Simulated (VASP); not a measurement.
# C (C2/m) in VASP: single point with PBE+D3(BJ)

Aim: the single point of C with PBE+D3(BJ).

Everything below comes from runs of VASP 6.6.1. Logs are shortened: lines on timing, memory, paths and dates and some standing lists are left out, and cuts for length are marked.

## (1) The cell of the first run

It takes space group C2/m (No. 12, monoclinic). The conventional cell has a = 24.079 Å, b = 2.465 Å, c = 3.650 Å, α = 90.00°, β = 92.44°, γ = 90.00°. C (site symmetry m) has 3 C at 1.42 Å within 1.9 Å. Within 1.9 Å of C (site symmetry m) lie 2 C at 1.42 Å. C (site symmetry m) has 3 C at 1.42 Å within 1.9 Å. C (site symmetry m) has 3 C at 1.42 Å within 1.9 Å. Within 1.9 Å of C (site symmetry m) lie 3 C at 1.42 Å.

## (2) Single point, PBE+D3(BJ)

The input, INCAR:

```
PREC     = Accurate       # precision mode
ENCUT    = 520            # plane-wave cutoff, eV
EDIFF    = 1E-6           # SCF threshold, eV
ISMEAR   = 0              # smearing method
SIGMA    = 0.05           # smearing width, eV
LREAL    = False          # projectors in reciprocal space
LASPH    = True           # aspherical terms in the spheres
NELM     = 60             # most SCF steps
ALGO     = Normal         # electronic algorithm
ISIF     = 2              # what is computed and relaxed
LWAVE    = False          # write WAVECAR
LCHARG   = False          # write CHGCAR
GGA      = PE             # functional
IVDW     = 12             # dispersion correction
ISYM     = 0            
NBANDS   = 31             # bands
```

The input, KPOINTS:

```
Automatic mesh
0
Gamma
  7 11 3
```

The input, POSCAR:

```
C
1.0
    0.0000000000      1.4231463890     -3.3609366400
   -2.4649618524      0.0000000000      0.0000000000
   -1.2324809262     11.2763173040      4.2187640470
C
10
Direct
    0.5890880625      1.0459327612      0.7081344776
    0.7685612333      0.3727747763      0.0544504475
    0.9736929406      0.7910642725      0.2178714550
    0.1788246479      0.2093537687      0.3812924625
    0.3839563552      0.6276432650      0.5447134701
    0.8365704740      0.8455147200      0.1089705600
    0.0417021813      0.2638042162      0.2723915676
    0.2468338886      0.6820937125      0.4358125751
    0.4519655959      0.1003832087      0.5992335826
    0.6570973032      0.5186727049      0.7626545901
```

Potentials or basis: VASP PAW PBE potentials, release 64 (C).

Started as:

```sh
cat potpaw_PBE.64/C/POTCAR > POTCAR
mpirun -np 1 vasp_std > vasp.out
```

OUTCAR:

```text
PREC = Accurate
   ENCUT = 520
   EDIFF = 1E-6
   ISMEAR = 0
   LREAL = False
   LASPH = True
   NELM = 60
   ISIF = 2
   GGA = PE
   IVDW = 12
   ISYM = 0
 IVDW          = 12

 ion  position               nearest neighbor table
   1  0.589  0.046  0.708-  10 1.42  10 1.42   9 1.42
   2  0.769  0.373  0.054-   6 1.42   6 1.42
   3  0.974  0.791  0.218-   7 1.42   7 1.42   6 1.42
   4  0.179  0.209  0.381-   7 1.42   8 1.42   8 1.42
   5  0.384  0.628  0.545-   9 1.42   9 1.42   8 1.42
   6  0.837  0.846  0.109-   2 1.42   2 1.42   3 1.42
   7  0.042  0.264  0.272-   4 1.42   3 1.42   3 1.42
   8  0.247  0.682  0.436-   4 1.42   4 1.42   5 1.42
   9  0.452  0.100  0.599-   5 1.42   5 1.42   1 1.42
  10  0.657  0.519  0.763-   1 1.42   1 1.42

IMPORTANT INFORMATION: All symmetrisations will be switched off!
NOSYMM: (Re-)initialisation of all symmetry stuff for point group C_1.

----------------------------------------------------------------------------------------

                                     Primitive cell

  volume of cell :     108.2190

  direct lattice vectors                    reciprocal lattice vectors
     0.000000000  1.423146389 -3.360936640     0.000000000  0.096093046 -0.256846713
    -2.464961852  0.000000000  0.000000000    -0.405685791 -0.038276926 -0.016207883
    -1.232480926 11.276317304  4.218764047     0.000000000  0.076553852  0.032415767

  length of vectors
     3.649827495  2.464961852 12.102574571     0.274233673  0.407809735  0.083134074

  position of ions in fractional coordinates (direct lattice)
     0.589088062  0.045932761  0.708134478
     0.768561233  0.372774776  0.054450448
     0.973692941  0.791064273  0.217871455
     0.178824648  0.209353769  0.381292462
     0.383956355  0.627643265  0.544713470
     0.836570474  0.845514720  0.108970560
     0.041702181  0.263804216  0.272391568
     0.246833889  0.682093712  0.435812575
     0.451965596  0.100383209  0.599233583
     0.657097303  0.518672705  0.762654590

  ion indices of the primitive-cell ions
   primitive index   ion index
                 1           1
                 2           2
                 3           3
                 4           4
                 5           5
                 6           6
                 7           7
                 8           8
                 9           9
                10          10

----------------------------------------------------------------------------------------

 KPOINTS: Automatic mesh

Automatic generation of k-mesh.
 Grid dimensions read from file:
 generate k-points for:    7   11    3

 Generating k-lattice:

  Cartesian coordinates                     Fractional coordinates (reciprocal lattice)
     0.000000000  0.013727578 -0.036692388     0.142857143  0.000000000  0.000000000
    -0.036880526 -0.003479721 -0.001473444     0.000000000  0.090909091 -0.000000000
     0.000000000  0.025517951  0.010805256     0.000000000  0.000000000  0.333333333

  Length of vectors
     0.039176239  0.037073612  0.027711358

  Shift w.r.t. Gamma in fractional coordinates (k-lattice)
     0.000000000  0.000000000  0.000000000

 -----------------------------------------------------------------------------
|                                                                             |
|           W    W    AA    RRRRR   N    N  II  N    N   GGGG   !!!           |
|           W    W   A  A   R    R  NN   N  II  NN   N  G    G  !!!           |
|           W    W  A    A  R    R  N N  N  II  N N  N  G       !!!           |
|           W WW W  AAAAAA  RRRRR   N  N N  II  N  N N  G  GGG   !            |
|           WW  WW  A    A  R   R   N   NN  II  N   NN  G    G                |
|           W    W  A    A  R    R  N    N  II  N    N   GGGG   !!!           |
|                                                                             |
|     Your reciprocal lattice and k-lattice belong to different lattice       |
|     classes:                                                                |
|                                                                             |
|        The reciprocal lattice is base-centered monoclinic,                  |
|        whereas your k-lattice is triclinic.                                 |
|                                                                             |
|     Results are often still useful ...                                      |
|                                                                             |
 -----------------------------------------------------------------------------

 WARNING: IBZKPT: internal override: KBLOWUP is changed to .FALSE.
      ... skipping the blow-up phase ...

 Subroutine IBZKPT returns following result:
 ===========================================

 Found    116 irreducible k-points:

 Following reciprocal coordinates:
            Coordinates               Weight
  0.000000  0.000000  0.000000      1.000000
  0.142857  0.000000 -0.000000      2.000000
  0.285714  0.000000 -0.000000      2.000000
  0.428571  0.000000 -0.000000      2.000000
 -0.000000  0.090909 -0.000000      2.000000
  0.142857  0.090909  0.000000      2.000000
[... 16 lines left out ...]
 -0.428571  0.272727  0.000000      2.000000
 -0.285714  0.272727  0.000000      2.000000
 [... further k-points ...]
   k-points           NKPTS =    116   k-points in BZ     NKDIM =    116   number of bands    NBANDS=     31
   number of dos      NEDOS =    301   number of ions     NIONS =     10
   total plane-waves  NPLWV =  45360
   dimension x,y,z NGX =    28 NGY =   18 NGZ =   90
   dimension x,y,z NGXF=    56 NGYF=   36 NGZF=  180
   ions per type =              10
   NGX,Y,Z   is equivalent  to a cutoff of  12.75, 12.14, 12.36 a.u.
   NGXF,Y,Z  is equivalent  to a cutoff of  25.51, 24.28, 24.73 a.u.
 SYSTEM =  unknown system
   PREC   = accura    normal or accurate (medium, high low for compatibility)
   ISTART =      0    job   : 0-new  1-cont  2-samecut
   ICHARG =      2    charge: 1-file 2-atom 10-const
   ISPIN  =      1    spin polarized calculation?
   LNONCOLLINEAR =      F non collinear calculations
   LSORBIT =      F    spin-orbit coupling
   LASPH  =      T    aspherical Exc in radial PAW
   ENCUT  =  520.0 eV  38.22 Ry    6.18 a.u.   6.79  4.58 22.50*2*pi/ulx,y,z
   NELM   =     60;   NELMIN=  2; NELMDL= -5     # of ELM steps
   EDIFF  = 0.1E-05   stopping-criterion for ELM
   LREAL  =      F    real-space projection
   EDIFFG = 0.1E-04   stopping-criterion for IOM
   NSW    =      0    number of steps for IOM
   IBRION =     -1    ionic relax: 0-MD 1-quasi-New 2-CG
   NFREE  =      0    steps in history (QN), initial steepest desc. (CG)
   ISIF   =      2    stress and relaxation
   ISYM   =      0    0-nonsym 1-usesym 2-fastsym
   POTIM  = 0.5000    time-step for ionic-motion
   TEBEG  =    0.0;   TEEND  =   0.0 temperature during run
   PSTRESS=    0.0 pullay stress
   NELECT =      40.0000    total number of electrons
   NUPDOWN=      -1.0000    fix difference up-down
   EMIN   =  10.00;   EMAX   =-10.00  energy-range for DOS
   EFERMI =   0.00;   METHOD = LEGACY
   ISMEAR =     0;   SIGMA  =   0.05  broadening in eV -4-tet -1-fermi 0-gaus
   EFERMI_NEDOS =   21; number of points for ismear=-14 and -15
   IALGO  =     38    algorithm
   IMIX   =      4    mixing-type and parameters
     AMIX     =   0.40;   BMIX     =  1.00
     AMIX_MAG =   1.60;   BMIX_MAG =  1.00
  volume/ion in A,a.u.               =      10.82        73.03
  Fermi-wavevector in a.u.,A,eV,Ry     =   1.174880  2.220202 18.780721  1.380344
  Thomas-Fermi vector in A             =   2.311270
   LORBIT       =      0    0 simple, 1 ext, 2 COOP (PROOUT), +10 PAW based schemes
   GGA     = PE    functional components
   LHFCALC =     F    Hartree Fock is set to
   AEXX    =    0.0000 exact exchange contribution
   IVDW    =    12    specifies the selected vdW correction
   LEPSILON=     F    determine dielectric tensor
   LRPA    =     F    only Hartree local field effects (RPA)
 non-spin polarized calculation
 Gauss-broadening in eV      SIGMA  =   0.05
  energy-cutoff  :      520.00
  volume of cell :      108.22
 maximum number of plane-waves:      2940
   NGX = 13   NGY =  9   NGZ = 45

 number of electron      39.9999993 magnetization

 Free energy of the ion-electron system (eV)
  ---------------------------------------------------
  ext. energy  EPLUGINS =         0.00000000
  ---------------------------------------------------
  free energy    TOTEN  =       -85.80427210 eV

  energy without entropy =      -85.80166973  energy(sigma->0) =      -85.80297091

 E-fermi :   2.2937     XC(G=0):  -9.2355

 val. band max:        2.2930466022   @ k =  -0.0000  -0.3636   0.3333
 cond. band min:       2.3542206997   @ k =   0.1429   0.3636   0.0000
 fundamental gap:      0.0611740975
 Fermi energy:         2.2937066535

 k-point     1 :       0.0000    0.0000    0.0000
  band No.  band energies     occupation
      1     -17.0020      2.00000
      2     -16.2375      2.00000
      3     -15.0938      2.00000
      4     -13.5896      2.00000
      5     -12.0933      2.00000
      6      -9.2457      2.00000
[... 23 lines left out ...]
     30      10.6943      0.00000
     31      11.3754      0.00000

 k-point     2 :       0.1429    0.0000   -0.0000
  band No.  band energies     occupation
      1     -16.9547      2.00000
      2     -16.2000      2.00000
      3     -15.0690      2.00000
      4     -13.5816      2.00000
      5     -12.0988      2.00000
      6      -9.2644      2.00000
[... 740 lines left out ...]
 k-point    24 :      -0.2857    0.2727    0.0000
  band No.  band energies     occupation
      1     -15.5370      2.00000
      2     -14.8208      2.00000
      3     -13.7435      2.00000
      4     -12.3499      2.00000
      5     -10.9544      2.00000
      6      -8.8184      2.00000
[... 23 lines left out ...]
     30      11.6894      0.00000
     31      12.4883      0.00000

 [... further k-points ...]

------------------------ aborting loop because EDIFF is reached ----------------------------------------

 Edisp (eV)   -1.38094

 E8    (eV) :    -0.3934

  FORCE on cell =-STRESS in cart. coord.  units (eV):
  Direction    XX          YY          ZZ          XY          YZ          ZX
  --------------------------------------------------------------------------------------
  -------------------------------------------------------------------------------------
  Total      -0.82509    -1.74476    -0.32169    -0.00036    -0.60939    -0.00007
  in kB     -12.21539   -25.83110    -4.76265    -0.00530    -9.02203    -0.00101
  external pressure =      -14.27 kB  Pullay stress =        0.00 kB

 VOLUME and BASIS-vectors are now :
 -----------------------------------------------------------------------------
  energy-cutoff  :      520.00
  volume of cell :      108.22
      direct lattice vectors                 reciprocal lattice vectors
     0.000000000  1.423146389 -3.360936640     0.000000000  0.096093046 -0.256846713
    -2.464961852  0.000000000  0.000000000    -0.405685791 -0.038276926 -0.016207883
    -1.232480926 11.276317304  4.218764047     0.000000000  0.076553852  0.032415767

 POSITION                                       TOTAL-FORCE (eV/Angst)
 -----------------------------------------------------------------------------------
     -0.98598      8.82351      1.00756        -0.000006      2.463750      0.170012
     -0.98598      1.70778     -2.35337         0.000184      0.973694     -0.115118
     -2.21847      3.84250     -2.35337         0.000272      0.757413      0.076355
     -0.98598      4.55407      1.00756         0.000140      0.121454      0.005103
     -2.21847      6.68879      1.00756         0.000051      0.125438      0.008295
     -2.21847      2.41935     -2.35194         0.000000     -2.463652     -0.169954
     -0.98598      3.13092      1.00900        -0.000059     -0.125496     -0.008327
     -2.21847      5.26564      1.00900        -0.000158     -0.121489     -0.005046
     -0.98598      7.40036      1.00900        -0.000245     -0.757578     -0.076382
     -2.21847      9.53508      1.00900        -0.000181     -0.973535      0.115060
 -----------------------------------------------------------------------------------
    total drift:                               -0.000555     -0.000163     -0.000055

  FREE ENERGIE OF THE ION-ELECTRON SYSTEM (eV)
  ---------------------------------------------------
  free  energy   TOTEN  =       -87.1852090615 eV

  energy  without entropy=      -87.1826066872  energy(sigma->0) =      -87.18390787
```

Run time: 8.9 min. Hardware: 1 thread of Intel Xeon 8259CL, shared host; peak memory 0.37 GiB.

Results:

```
Free energy                : -87.1852 eV
Pressure                   : -1.4 GPa
Largest force              : 2.470 eV/Å
Dispersion energy per atom : -0.138 eV
```

Forces in eV/Å, atoms in the order of the input:
```
C    0.000  2.464  0.170
C    0.000  0.974 -0.115
C    0.000  0.757  0.076
C    0.000  0.121  0.005
C    0.000  0.125  0.008
C    0.000 -2.464 -0.170
C    0.000 -0.125 -0.008
C    0.000 -0.121 -0.005
C    0.000 -0.758 -0.076
C    0.000 -0.974  0.115
```

Stress tensor (GPa, compression positive):
```
-1.22  0.00  0.00
 0.00 -2.58 -0.90
 0.00 -0.90 -0.48
```

Caveat: forces of over 1 eV/Å act on the atoms, so gaps and moduli don't describe the material at rest.
